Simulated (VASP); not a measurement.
Here is a VASP 6.6.1 calculation.

The input INCAR:

```
SYSTEM = Cu
PREC = Accurate
ENCUT = 820
EDIFF = 1E-6
ISMEAR = -1
SIGMA = 0.05
LREAL = .FALSE.
LASPH = .TRUE.
NELM = 120
ALGO = Normal
ISIF = 2
LWAVE = .FALSE.
LCHARG = .FALSE.
GGA = PS
IVDW = 12
NBANDS = 16
GGA_COMPAT = .FALSE.
```

The input KPOINTS:

```
regular mesh
0
G
  13 13 13
  0 0 0
```

File POSCAR:

```
Cu
1.0
    0.0000000000      1.7547917579      1.7547917579
    1.7547917579      0.0000000000      1.7547917579
    1.7547917579      1.7547917579      0.0000000000
Cu
1
Direct
    0.0000000000      0.0000000000      0.0000000000
```

Potentials or basis: VASP PAW PBE potentials, release 64 (Cu_sv_GW).

Command:

```console
$ cat potpaw_PBE.64/Cu_sv_GW/POTCAR > POTCAR
$ mpirun -np 1 vasp_std > vasp.out
```

Estimate the pressure.

-1.2 GPa.

Predict the dispersion energy per atom.

-0.573 eV.

Predict the band gap on the k mesh.

zero (an odd number of electrons rules out a gap without spin polarisation).

Caveat: the PAW data sets were made with another functional, which shifts forces and pressure a little.

The PBEsol+D3(BJ) single point behind this took 18 s of wall time on one MPI rank of Intel Xeon Platinum 8259CL (Skylake/Cascade Lake). The host was shared with other jobs.
